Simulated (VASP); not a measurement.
# GeSe (Pnma) in VASP: further runs, part 2 of 2

VASP 6.6.1.

### Step 3. Single point, PBE (z stretched by +3 %, then relaxed in part)

Input file INCAR:

```
SYSTEM = GeSe
PREC     = Accurate       ! precision mode
ENCUT    = 500            ! plane-wave cutoff, eV
EDIFF    = 1E-6           ! SCF threshold, eV
ISMEAR   = -1             ! smearing method
SIGMA    = 0.02           ! smearing width, eV
LREAL    = .False.        ! projectors in reciprocal space
LASPH    = .True.         ! aspherical terms in the spheres
NELM     = 120            ! most SCF steps
ALGO     = Normal         ! electronic algorithm
ISIF     = 2              ! what is computed and relaxed
LWAVE    = .False.        ! write WAVECAR
LCHARG   = .True.         ! write CHGCAR
GGA      = PE             ! functional
LELF     = .True.         ! ELF
LVHAR    = .True.       
NBANDS   = 50             ! bands
GGA_COMPAT= .False.
```

Input file KPOINTS:

```
Automatic mesh
0
Gamma
  4 11 10
  0 0 0
```

Input file POSCAR:

```
GeSe
1.0
   10.8200000000      0.0000000000      0.0000000000
    0.0000000000      3.8500000000      0.0000000000
    0.0000000000      0.0000000000      4.5320000000
Ge Se
4 4
Direct
    0.1199844009      0.2500000000      0.1216662483
    0.8800155991      0.7500000000      0.8783337517
    0.3800155991      0.7500000000      0.6216662483
    0.6199844009      0.2500000000      0.3783337517
    0.8536686041      0.2500000000      0.5001624065
    0.1463313959      0.7500000000      0.4998375935
    0.6463313959      0.7500000000      0.0001624065
    0.3536686041      0.2500000000     -0.0001624065
```

Potentials or basis: VASP PAW PBE potentials, release 64 (Ge_d, Se).

On the command line:

```
cat potpaw_PBE.64/Ge_d/POTCAR potpaw_PBE.64/Se/POTCAR > POTCAR
mpirun -np 1 vasp_std > vasp.out
```

Run time: 18 min. Hardware: 1 thread of Oxide Virtual Turin-like, shared host; peak memory 0.73 GiB.

Results (log left out):

```
Free energy            : -33.8480 eV
Pressure               : 1.0 GPa
Largest force          : 0.033 eV/Å
Band gap on the k mesh : 0.88 eV (least direct gap 1.03 eV)
```

Forces on the atoms (eV/Å):
```
Ge  -0.029  0.000 -0.014
Ge   0.029  0.000  0.014
Ge   0.029  0.000 -0.014
Ge  -0.029  0.000  0.014
Se   0.012  0.000 -0.007
Se  -0.012  0.000  0.007
Se  -0.012  0.000 -0.007
Se   0.012  0.000  0.007
```

Stress tensor (GPa, compression positive):
```
1.48 0.00 0.00
0.00 0.87 0.00
0.00 0.00 0.61
```

Levels at points of the mesh, in eV from the valence-band top:
```
           k point  band 37  band 38  band 39  band 40  band 41  band 42  band 43  band 44
(0.00, 0.00, 0.00)    -1.24    -0.87    -0.79    -0.09     0.94     2.55     2.67     2.69
(0.50, 0.00, 0.00)    -1.54    -1.54    -0.40    -0.40     2.32     2.32     2.50     2.50
(0.00, 0.00, 0.50)    -1.00    -1.00    -0.35    -0.35     1.26     1.26     2.07     2.07
(0.50, 0.00, 0.50)    -0.59    -0.59    -0.48    -0.48     1.32     1.32     2.07     2.07
```

Caveat: the cell differs from its parent crystal (z stretched by +3 %, then relaxed in part).

### Step 4. Single point, PBE (24.29 Å³/atom)

This run uses another cell than the first one, of 24.29 Å³/atom.

Input file INCAR:

```
  PREC = Accurate
  ENCUT = 500
  EDIFF = 1E-6
  ISMEAR = -1
  SIGMA = 0.02
  LREAL = F
  LASPH = T
  NELM = 120
  ALGO = Normal
  ISIF = 2
  LWAVE = F
  LCHARG = F
  GGA = PE
  NBANDS = 50
  GGA_COMPAT = F
```

Input file KPOINTS:

```
Automatic mesh
0
Gamma
  4 11 10
```

Input file POSCAR:

```
GeSe
1.0
   11.0322107386      0.0000000000      0.0000000000
    0.0000000000      3.9255093663      0.0000000000
    0.0000000000      0.0000000000      4.4862964187
Ge Se
4 4
Direct
    0.1244212372      0.2500000000      0.1174058227
    0.8755787628      0.7500000000      0.8825941773
    0.3755787628      0.7500000000      0.6174058227
    0.6244212372      0.2500000000      0.3825941773
    0.8533256461      0.2500000000      0.5017816069
    0.1466743539      0.7500000000      0.4982183931
    0.6466743539      0.7500000000      0.0017816069
    0.3533256461      0.2500000000     -0.0017816069
```

Potentials or basis: VASP PAW PBE potentials, release 64 (Ge_d, Se).

On the command line:

```
cat potpaw_PBE.64/Ge_d/POTCAR potpaw_PBE.64/Se/POTCAR > POTCAR
mpirun -np 1 vasp_std > vasp.out
```

OUTCAR:

```text
PREC = Accurate
   ENCUT = 500
   EDIFF = 1E-6
   ISMEAR = -1
   LREAL = F
   LASPH = T
   NELM = 120
   ISIF = 2
   GGA = PE

 ion  position               nearest neighbor table
   1  0.124  0.250  0.117-   8 2.58   6 2.61   6 2.61
   2  0.876  0.750  0.883-   7 2.58   5 2.61   5 2.61
   3  0.376  0.750  0.617-   6 2.58   8 2.61   8 2.61
   4  0.624  0.250  0.383-   5 2.58   7 2.61   7 2.61
   5  0.853  0.250  0.502-   4 2.58   2 2.61   2 2.61
   6  0.147  0.750  0.498-   3 2.58   1 2.61   1 2.61
   7  0.647  0.750  0.002-   2 2.58   4 2.61   4 2.61
   8  0.353  0.250  0.998-   1 2.58   3 2.61   3 2.61

  LATTYP: Found a simple orthorhombic cell.
 ALAT       =     3.9255093663
 B/A-ratio  =     1.1428571429
 C/A-ratio  =     2.8103896104

  Lattice vectors:

 A1 = (   0.0000000000,   3.9255093663,   0.0000000000)
 A2 = (   0.0000000000,   0.0000000000,   4.4862964187)
 A3 = (  11.0322107386,   0.0000000000,   0.0000000000)

Analysis of symmetry for initial positions (statically):
=====================================================================
[... 184 lines left out ...]

 E-fermi :   4.1766     XC(G=0):  -9.6589

 val. band max:        3.7291573300   @ k =   0.0000   0.0000   0.3000
 cond. band min:       4.6886297014   @ k =   0.0000   0.0000   0.0000
 fundamental gap:      0.9594723714
 Fermi energy:         4.1766439938

 k-point     1 :       0.0000    0.0000    0.0000
  band No.  band energies     occupation
      1     -20.7292      2.00000
      2     -20.7281      2.00000
      3     -20.7279      2.00000
      4     -20.7270      2.00000
      5     -20.7265      2.00000
      6     -20.7255      2.00000
[... 1261 lines left out ...]
     49       8.5330      0.00000
     50       8.6422      0.00000

 [... further k-points ...]
[... 5 lines left out ...]
  --------------------------------------------------------------------------------------
  -------------------------------------------------------------------------------------
  Total        0.6294662     -0.6425436      0.1115127      0.0000000     -0.0000000      0.0000000
  in kB        5.1908259     -5.2986673      0.9195778      0.0000000     -0.0000000      0.0000000
  external PRESSURE =       0.2705788 kB  Pullay stress =       0.0000000 kB

 VOLUME and BASIS-vectors are now :
 -----------------------------------------------------------------------------
  energy-cutoff  :      500.00
  volume of cell :      194.29
      direct lattice vectors                 reciprocal lattice vectors
    11.032210739  0.000000000  0.000000000     0.090643664  0.000000000  0.000000000
     0.000000000  3.925509366  0.000000000     0.000000000  0.254744011  0.000000000
     0.000000000  0.000000000  4.486296419     0.000000000  0.000000000  0.222901009

 POSITION                                       TOTAL-FORCE (eV/Angst)
 -----------------------------------------------------------------------------------
      1.37264      0.98138      0.52672        -0.015967      0.000000     -0.011978
      9.65957      2.94413      3.95958         0.015967      0.000000      0.011978
      4.14346      2.94413      2.76987         0.015967     -0.000000     -0.011978
      6.88875      0.98138      1.71643        -0.015967      0.000000      0.011978
      9.41407      0.98138      2.25114         0.016603      0.000000     -0.012339
      1.61814      2.94413      2.23516        -0.016603     -0.000000      0.012339
      7.13425      2.94413      0.00799        -0.016603      0.000000     -0.012339
      3.89796      0.98138      4.47830         0.016603     -0.000000      0.012339
 -----------------------------------------------------------------------------------
    total drift:                               -0.000000      0.000000      0.000000

  FREE ENERGIE OF THE ION-ELECTRON SYSTEM (eV)
  ---------------------------------------------------
  free  energy   TOTEN  =       -33.8684151234 eV

  energy  without entropy=      -33.8684151234  energy(sigma->0) =      -33.86841512
```

Run time: 17 min. Hardware: 1 thread of Oxide Virtual Turin-like, shared host; peak memory 0.75 GiB.

Results:

* Free energy: -33.8684 eV
* Pressure: 0.0 GPa
* Largest force: 0.021 eV/Å
* Band gap on the k mesh: 0.96 eV (least direct gap 1.01 eV)

Forces on the atoms (eV/Å):
```
Ge  -0.016  0.000 -0.012
Ge   0.016  0.000  0.012
Ge   0.016  0.000 -0.012
Ge  -0.016  0.000  0.012
Se   0.017  0.000 -0.012
Se  -0.017  0.000  0.012
Se  -0.017  0.000 -0.012
Se   0.017  0.000  0.012
```

Stress tensor (GPa, compression positive):
```
 0.52  0.00  0.00
 0.00 -0.53  0.00
 0.00  0.00  0.09
```

### Step 5. The runs side by side

```csv
cell,gap on the mesh (eV),pressure (GPa),largest force (eV/Å)
"a = 10.599, b = 3.771, c = 4.310 Å, 8 atoms, atomic positions A",0.42,4.5,0.03
"a = 10.820, b = 3.850, c = 4.532 Å, 8 atoms, atomic positions B",0.88,1.0,0.03
"a = 11.032, b = 3.926, c = 4.486 Å, 8 atoms, atomic positions C",0.96,0.0,0.02
```

Alike in all rows: task single point; level PBE; potentials or basis VASP PAW PBE potentials, release 64 (Ge_d, Se); no spin polarisation; k mesh 4 × 11 × 10; cutoff (eV) 500; smearing fermi-dirac 0.02 eV.

Caveats: the cell stands under pressure (at least some runs).

Total energies depend on the potentials used, so only differences within one code and one set of settings carry meaning.
